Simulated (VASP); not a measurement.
A run of VASP 6.6.1 is set up as follows.

INCAR

```
PREC     = Accurate       # precision mode
ENCUT    = 500            # plane-wave cutoff, eV
EDIFF    = 1E-7           # SCF threshold, eV
ISMEAR   = 0              # smearing method
SIGMA    = 0.02           # smearing width, eV
LREAL    = False          # projectors in reciprocal space
LASPH    = True           # aspherical terms in the spheres
NELM     = 120            # most SCF steps
ALGO     = Normal         # electronic algorithm
ISIF     = 3              # what is computed and relaxed
LWAVE    = False          # write WAVECAR
LCHARG   = False          # write CHGCAR
IBRION   = 2              # ionic algorithm
NSW      = 70             # ionic steps
EDIFFG   = -0.004         # ionic threshold
PSTRESS  = 9.999999999999999e-06
GGA_COMPAT= False        
NELMIN   = 4
```

The input KPOINTS:

```
regular mesh
0
Gamma
  12 12 12
```

The input POSCAR:

```
NaCl
1.0
    0.0000000000      2.5938276356      2.5938276356
    2.5938276356      0.0000000000      2.5938276356
    2.5938276356      2.5938276356      0.0000000000
Na Cl
1 1
Direct
    0.0000000000      0.0000000000      0.0000000000
    0.5000000000      0.5000000000      0.5000000000
```

Potentials or basis: VASP PAW LDA potentials, release 64 (Na_pv, Cl).

The run is started by

```console
$ cat potpaw_LDA.64/Na_pv/POTCAR potpaw_LDA.64/Cl/POTCAR > POTCAR
$ mpirun -np 1 vasp_std > vasp.out
```

(1) Predict the relaxed cell.

(2) Estimate the relaxed volume.

Answers

(1) a = 3.859 Å, b = 3.859 Å, c = 3.859 Å, α = 60.00°, β = 60.00°, γ = 60.00°.

(2) 20.32 Å³/atom.

Caveat: the cell is relaxed towards a set pressure, so the run minimises the enthalpy, not the energy; the volume moved by over 15 % at a fixed basis, so the end points are rough.

Timing: the LDA cell relaxation behind this (2 atoms in its input) took 62 s on one MPI rank of Intel Xeon 8481C. The host was shared with other jobs, which can slow a run.
